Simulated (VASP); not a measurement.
# Fe (Im-3m) in VASP: single point with PBE+D3(BJ)

Aim: the single point of Fe with PBE+D3(BJ).

All numbers are computed with VASP 6.6.1; they aren't measurements. Logs are shortened: lines on timing, memory, paths and dates and some standing lists are left out, and cuts for length are marked.

## 1. The cell of the first run

The structure is cubic, space group Im-3m (No. 229). The conventional cell has a = 2.805 Å, b = 2.805 Å, c = 2.805 Å, α = 90.00°, β = 90.00°, γ = 90.00°. Within 3.2 Å of Fe (site symmetry m-3m) lie 14 Fe at 2.43 to 2.80 Å.

## 2. Single point, PBE+D3(BJ), collinear spin, ferromagnetic start

Contents of INCAR:

```
PREC = Accurate
ENCUT = 600
EDIFF = 1E-6
ISMEAR = 0
SIGMA = 0.1
LREAL = F
LASPH = T
NELM = 200
ALGO = Normal
ISIF = 2
LWAVE = F
LCHARG = F
ISPIN = 2
MAGMOM = 2.25
LORBIT = 11
LMAXMIX = 4
GGA = PE
IVDW = 12
NBANDS = 14
GGA_COMPAT = F
```

Contents of KPOINTS:

```
regular mesh
0
Gamma
  20 20 20
```

Contents of POSCAR:

```
Fe
1.0
   -1.4022556232      1.4022556232      1.4022556232
    1.4022556232     -1.4022556232      1.4022556232
    1.4022556232      1.4022556232     -1.4022556232
Fe
1
Direct
    0.0000000000      0.0000000000      0.0000000000
```

Potentials or basis: VASP PAW PBE potentials, release 64 (Fe).

Run with:

```
> cat potpaw_PBE.64/Fe/POTCAR > POTCAR
> mpirun -np 1 vasp_std > vasp.out
```

OUTCAR:

```text
PREC = Accurate
   ENCUT = 600
   EDIFF = 1E-6
   ISMEAR = 0
   LREAL = F
   LASPH = T
   NELM = 200
   ISIF = 2
   ISPIN = 2
   LORBIT = 11
   GGA = PE
   IVDW = 12
 IVDW          = 12

 ion  position               nearest neighbor table
   1  0.000  0.000  0.000-

  LATTYP: Found a body centered cubic cell.
 ALAT       =     2.8045112464

  Lattice vectors:

 A1 = (  -1.4022556232,   1.4022556232,   1.4022556232)
 A2 = (   1.4022556232,  -1.4022556232,   1.4022556232)
 A3 = (   1.4022556232,   1.4022556232,  -1.4022556232)

Analysis of symmetry for initial positions (statically):
=====================================================================
 Subroutine PRICEL returns:
 Original cell was already a primitive cell.

 Routine SETGRP: Setting up the symmetry group for a
 body centered cubic supercell.

 Subroutine GETGRP returns: Found 48 space group operations
 (whereof 48 operations were pure point group operations)
 out of a pool of 48 trial point group operations.

The static configuration has the point symmetry O_h .

Analysis of symmetry for dynamics (positions and initial velocities):
=====================================================================
 Subroutine PRICEL returns:
 Original cell was already a primitive cell.

 Routine SETGRP: Setting up the symmetry group for a
 body centered cubic supercell.

 Subroutine GETGRP returns: Found 48 space group operations
 (whereof 48 operations were pure point group operations)
 out of a pool of 48 trial point group operations.

The dynamic configuration has the point symmetry O_h .

Analysis of structural, dynamic, and magnetic symmetry:
=====================================================================
 Subroutine PRICEL returns:
 Original cell was already a primitive cell.

 Routine SETGRP: Setting up the symmetry group for a
 body centered cubic supercell.

 Subroutine GETGRP returns: Found 48 space group operations
 (whereof 48 operations were pure point group operations)
 out of a pool of 48 trial point group operations.

The overall configuration has the point symmetry O_h .

 Subroutine INISYM returns: Found 48 space group operations
 (whereof 48 operations are pure point group operations),
 and found     1 'primitive' translations

----------------------------------------------------------------------------------------

                                     Primitive cell

  volume of cell :      11.0291

  direct lattice vectors                    reciprocal lattice vectors
    -1.402255623  1.402255623  1.402255623     0.000000000  0.356568369  0.356568369
     1.402255623 -1.402255623  1.402255623     0.356568369  0.000000000  0.356568369
     1.402255623  1.402255623 -1.402255623     0.356568369  0.356568369  0.000000000

  length of vectors
     2.428777985  2.428777985  2.428777985     0.504263823  0.504263823  0.504263823

  position of ions in fractional coordinates (direct lattice)
     0.000000000  0.000000000  0.000000000

  ion indices of the primitive-cell ions
   primitive index   ion index
                 1           1

----------------------------------------------------------------------------------------

 KPOINTS: regular mesh

Automatic generation of k-mesh.
 Grid dimensions read from file:
 generate k-points for:   20   20   20

 Generating k-lattice:

  Cartesian coordinates                     Fractional coordinates (reciprocal lattice)
     0.000000000  0.017828418  0.017828418     0.050000000  0.000000000  0.000000000
     0.017828418  0.000000000  0.017828418     0.000000000  0.050000000  0.000000000
     0.017828418  0.017828418  0.000000000     0.000000000  0.000000000  0.050000000

  Length of vectors
     0.025213191  0.025213191  0.025213191

  Shift w.r.t. Gamma in fractional coordinates (k-lattice)
     0.000000000  0.000000000  0.000000000

 Subroutine IBZKPT returns following result:
 ===========================================

 Found    256 irreducible k-points:

 Following reciprocal coordinates:
            Coordinates               Weight
  0.000000  0.000000  0.000000      1.000000
  0.050000  0.000000  0.000000     12.000000
  0.100000  0.000000  0.000000     12.000000
  0.150000  0.000000  0.000000     12.000000
  0.200000  0.000000  0.000000     12.000000
  0.250000  0.000000  0.000000     12.000000
[... 16 lines left out ...]
  0.200000  0.100000  0.000000     48.000000
  0.250000  0.100000  0.000000     48.000000
 [... further k-points ...]
   k-points           NKPTS =    256   k-points in BZ     NKDIM =    256   number of bands    NBANDS=     14
   number of dos      NEDOS =    301   number of ions     NIONS =      1
   total plane-waves  NPLWV =   8000
   dimension x,y,z NGX =    20 NGY =   20 NGZ =   20
   dimension x,y,z NGXF=    40 NGYF=   40 NGZF=   40
   ions per type =               1
   NGX,Y,Z   is equivalent  to a cutoff of  13.69, 13.69, 13.69 a.u.
   NGXF,Y,Z  is equivalent  to a cutoff of  27.38, 27.38, 27.38 a.u.
 SYSTEM =  unknown system
   PREC   = accura    normal or accurate (medium, high low for compatibility)
   ISTART =      0    job   : 0-new  1-cont  2-samecut
   ICHARG =      2    charge: 1-file 2-atom 10-const
   ISPIN  =      2    spin polarized calculation?
   LNONCOLLINEAR =      F non collinear calculations
   LSORBIT =      F    spin-orbit coupling
   LASPH  =      T    aspherical Exc in radial PAW
   ENCUT  =  600.0 eV  44.10 Ry    6.64 a.u.   4.85  4.85  4.85*2*pi/ulx,y,z
   NELM   =    200;   NELMIN=  2; NELMDL= -5     # of ELM steps
   EDIFF  = 0.1E-05   stopping-criterion for ELM
   LREAL  =      F    real-space projection
   EDIFFG = 0.1E-04   stopping-criterion for IOM
   NSW    =      0    number of steps for IOM
   IBRION =     -1    ionic relax: 0-MD 1-quasi-New 2-CG
   NFREE  =      0    steps in history (QN), initial steepest desc. (CG)
   ISIF   =      2    stress and relaxation
   ISYM   =      2    0-nonsym 1-usesym 2-fastsym
   POTIM  = 0.5000    time-step for ionic-motion
   TEBEG  =    0.0;   TEEND  =   0.0 temperature during run
   PSTRESS=    0.0 pullay stress
   NELECT =       8.0000    total number of electrons
   NUPDOWN=      -1.0000    fix difference up-down
   EMIN   =  10.00;   EMAX   =-10.00  energy-range for DOS
   EFERMI =   0.00;   METHOD = LEGACY
   ISMEAR =     0;   SIGMA  =   0.10  broadening in eV -4-tet -1-fermi 0-gaus
   EFERMI_NEDOS =   21; number of points for ismear=-14 and -15
   IALGO  =     38    algorithm
   IMIX   =      4    mixing-type and parameters
     AMIX     =   0.40;   BMIX     =  1.00
     AMIX_MAG =   1.60;   BMIX_MAG =  1.00
  volume/ion in A,a.u.               =      11.03        74.43
  Fermi-wavevector in a.u.,A,eV,Ry     =   1.470927  2.779648 29.437902  2.163625
  Thomas-Fermi vector in A             =   2.586124
   LORBIT       =     11    0 simple, 1 ext, 2 COOP (PROOUT), +10 PAW based schemes
   GGA     = PE    functional components
   LHFCALC =     F    Hartree Fock is set to
   AEXX    =    0.0000 exact exchange contribution
   IVDW    =    12    specifies the selected vdW correction
   LEPSILON=     F    determine dielectric tensor
   LRPA    =     F    only Hartree local field effects (RPA)
 spin polarized calculation
 Gauss-broadening in eV      SIGMA  =   0.10
  energy-cutoff  :      600.00
  volume of cell :       11.03
 maximum number of plane-waves:       378
   NGX =  9   NGY =  9   NGZ =  9

 number of electron       8.0000004 magnetization       2.1232933

 Free energy of the ion-electron system (eV)
  ---------------------------------------------------
  ext. energy  EPLUGINS =         0.00000000
  ---------------------------------------------------
  free energy    TOTEN  =        -8.23938200 eV

  energy without entropy =       -8.23455900  energy(sigma->0) =       -8.23697050

 E-fermi :   6.1371     XC(G=0): -13.2875

 val. band max:        6.1346874698   @ k =  -0.4500   0.4500   0.4500
 cond. band min:       6.1417835654   @ k =  -0.4500   0.5000   0.4000
 fundamental gap:      0.0070960956
 Fermi energy:         6.1370745317

 spin component 1

 k-point     1 :       0.0000    0.0000    0.0000
  band No.  band energies     occupation
      1      -2.4757      1.00000
      2       3.7847      1.00000
      3       3.7847      1.00000
      4       3.7847      1.00000
      5       5.0426      1.00000
      6       5.0426      1.00000
      7      31.4450      0.00000
      8      31.4450      0.00000
      9      31.4450      0.00000
     10      36.7195      0.00000
     11      36.7195      0.00000
     12      39.2035      0.00000
     13      39.2035      0.00000
     14      39.2035      0.00000
[... 375 lines left out ...]
 k-point    24 :       0.2500    0.1000    0.0000
  band No.  band energies     occupation
      1       0.7305      1.00000
      2       3.0320      1.00000
      3       3.5057      1.00000
      4       4.8702      1.00000
      5       5.2540      1.00000
      6       5.8881      0.99979
      7      20.1368      0.00000
      8      24.6399      0.00000
      9      28.2635      0.00000
     10      31.6573      0.00000
     11      36.2272      0.00000
     12      37.7099      0.00000
     13      43.4503      0.00000
     14      45.6103      0.00000

 [... further k-points ...]

 spin component 2

 k-point     1 :       0.0000    0.0000    0.0000
  band No.  band energies     occupation
      1      -2.3033      1.00000
      2       5.6140      1.00000
      3       5.6142      1.00000
      4       5.6142      1.00000
      5       7.7517      0.00000
      6       7.7519      0.00000
      7      31.2113      0.00000
      8      31.2113      0.00000
      9      31.2113      0.00000
     10      36.9384      0.00000
     11      36.9384      0.00000
     12      39.8404      0.00000
     13      39.8404      0.00000
     14      39.8404      0.00000
[... 375 lines left out ...]
 k-point    24 :       0.2500    0.1000    0.0000
  band No.  band energies     occupation
      1       1.1697      1.00000
      2       4.7207      1.00000
      3       5.0537      1.00000
      4       7.3277      0.00000
      5       7.7578      0.00000
      6       8.0220      0.00000
      7      20.8780      0.00000
      8      25.0337      0.00000
      9      28.8267      0.00000
     10      31.8804      0.00000
     11      36.7176      0.00000
     12      38.0506      0.00000
     13      43.6830      0.00000
     14      46.0643      0.00000

 [... further k-points ...]

------------------------ aborting loop because EDIFF is reached ----------------------------------------

 Edisp (eV)   -0.36863

 E8    (eV) :    -0.1647

  FORCE on cell =-STRESS in cart. coord.  units (eV):
  Direction    XX          YY          ZZ          XY          YZ          ZX
  --------------------------------------------------------------------------------------
  -------------------------------------------------------------------------------------
  Total      -0.03084    -0.03084    -0.03084    -0.00000    -0.00000    -0.00000
  in kB      -4.48045    -4.48045    -4.48045    -0.00000    -0.00000    -0.00000
  external pressure =       -4.48 kB  Pullay stress =        0.00 kB

 VOLUME and BASIS-vectors are now :
 -----------------------------------------------------------------------------
  energy-cutoff  :      600.00
  volume of cell :       11.03
      direct lattice vectors                 reciprocal lattice vectors
    -1.402255623  1.402255623  1.402255623     0.000000000  0.356568369  0.356568369
     1.402255623 -1.402255623  1.402255623     0.356568369  0.000000000  0.356568369
     1.402255623  1.402255623 -1.402255623     0.356568369  0.356568369  0.000000000

 POSITION                                       TOTAL-FORCE (eV/Angst)
 -----------------------------------------------------------------------------------
      0.00000      0.00000      0.00000         0.000000     -0.000000      0.000000
 -----------------------------------------------------------------------------------
    total drift:                                0.000000     -0.000000      0.000000

  FREE ENERGIE OF THE ION-ELECTRON SYSTEM (eV)
  ---------------------------------------------------
  free  energy   TOTEN  =        -8.6080147455 eV

  energy  without entropy=       -8.6031917491  energy(sigma->0) =       -8.60560325

 total charge

# of ion       s       p       d       tot
------------------------------------------
    1        0.500   0.569   6.262   7.331

 magnetization (x)

# of ion       s       p       d       tot
------------------------------------------
    1       -0.013  -0.055   2.183   2.115
```

Run time: 67 s. Hardware: 1 thread of Intel Xeon 8481C, shared host; peak memory 0.2 GiB.

Results:

```yaml
Free_energy: -8.6080 eV
Pressure: -0.4 GPa
Net_moment: 2.12 μB per cell
Site_moments: Fe +2.12 μB
Valence_electrons_inside_the_program's_atomic_spheres: Fe 7.33
Dispersion_energy_per_atom: -0.369 eV
```

Levels at points of the mesh, in eV from the Fermi level:
Spin up:
| k point | band 1 | band 2 | band 3 | band 4 | band 5 | band 6 | band 7 | band 8 | band 9 | band 10 |
| --- | --- | --- | --- | --- | --- | --- | --- | --- | --- | --- |
| (0.00, 0.00, 0.00) | -8.61 | -2.35 | -2.35 | -2.35 | -1.09 | -1.09 | 25.31 | 25.31 | 25.31 | 30.58 |
| (0.50, 0.00, 0.00) | -5.08 | -3.49 | -1.02 | -0.89 | 0.46 | 0.51 | 7.63 | 18.61 | 20.70 | 23.94 |
| (0.50, 0.50, 0.50) | -5.03 | -5.03 | 0.18 | 0.18 | 0.18 | 10.15 | 10.15 | 10.15 | 15.95 | 15.95 |
Spin down:
| k point | band 1 | band 2 | band 3 | band 4 | band 5 | band 6 | band 7 | band 8 |
| --- | --- | --- | --- | --- | --- | --- | --- | --- |
| (0.00, 0.00, 0.00) | -8.44 | -0.52 | -0.52 | -0.52 | 1.61 | 1.61 | 25.07 | 25.07 |
| (0.50, 0.00, 0.00) | -3.84 | -1.85 | 0.63 | 1.46 | 1.88 | 2.59 | 8.96 | 18.67 |
| (0.50, 0.50, 0.50) | -3.24 | -3.24 | 2.27 | 2.27 | 2.27 | 10.42 | 10.42 | 10.42 |
